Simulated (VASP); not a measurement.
Here is a VASP 6.6.1 calculation.

Contents of INCAR:

```
SYSTEM = WCl2F4
PREC = Accurate ; ENCUT = 600
EDIFF = 1E-7 ; ISMEAR = 0
SIGMA = 0.15 ; LREAL = .False.
LASPH = .True. ; NELM = 120
ALGO = Normal ; ISIF = 3
LWAVE = .False. ; LCHARG = .False.
GGA = PE ; IBRION = 2
NSW = 36 ; EDIFFG = -0.08
GGA_COMPAT = .False. ; NELMIN = 4
```

Contents of KPOINTS:

```
regular mesh
0
Gamma
  3 3 2
  0 0 0
```

POSCAR

```
WCl2F4
1.0
    3.7723329700      0.0000000000      0.0000000000
    0.0000000000      3.7723329700      0.0000000000
    0.0000000000      0.0000000000      8.1386305800
W Cl F
1 2 4
Direct
    0.5000000000      0.5000000000      0.0000000000
    0.5000000000      0.0000000000      0.2345710800
    0.0000000000      0.5000000000      0.7654289200
    0.5000000000      0.5000000000      0.5000000000
    0.0000000000      0.0000000000      0.5000000000
    0.5000000000      0.0000000000      0.8708394800
    0.0000000000      0.5000000000      0.1291605200
```

Potentials or basis: VASP PAW PBE potentials, release 64 (W_sv, Cl, F).

Command:

```sh
$ cat potpaw_PBE.64/W_sv/POTCAR potpaw_PBE.64/Cl/POTCAR potpaw_PBE.64/F/POTCAR > POTCAR
$ mpirun -np 1 vasp_std > vasp.out
```

Q: What does it give for the relaxed cell?

A: a = 3.734 Å, b = 3.734 Å, c = 7.194 Å, α = 90.00°, β = 90.00°, γ = 90.00°.

Q: Predict the space group after relaxing (to 0.1 Å).

A: P-4m2 (No. 115).

Stress tensor (GPa, compression positive):
```
 0.57  0.00  0.00
 0.00  0.57  0.00
 0.00  0.00 -0.79
```

Caveat: the k points lie up to 0.56 Å⁻¹ apart in the final cell.

The PBE cell relaxation behind this (7 atoms in its input) took 7.2 min of wall time on one MPI rank of Intel Xeon (Emerald Rapids). The host was shared, so the time is rough.
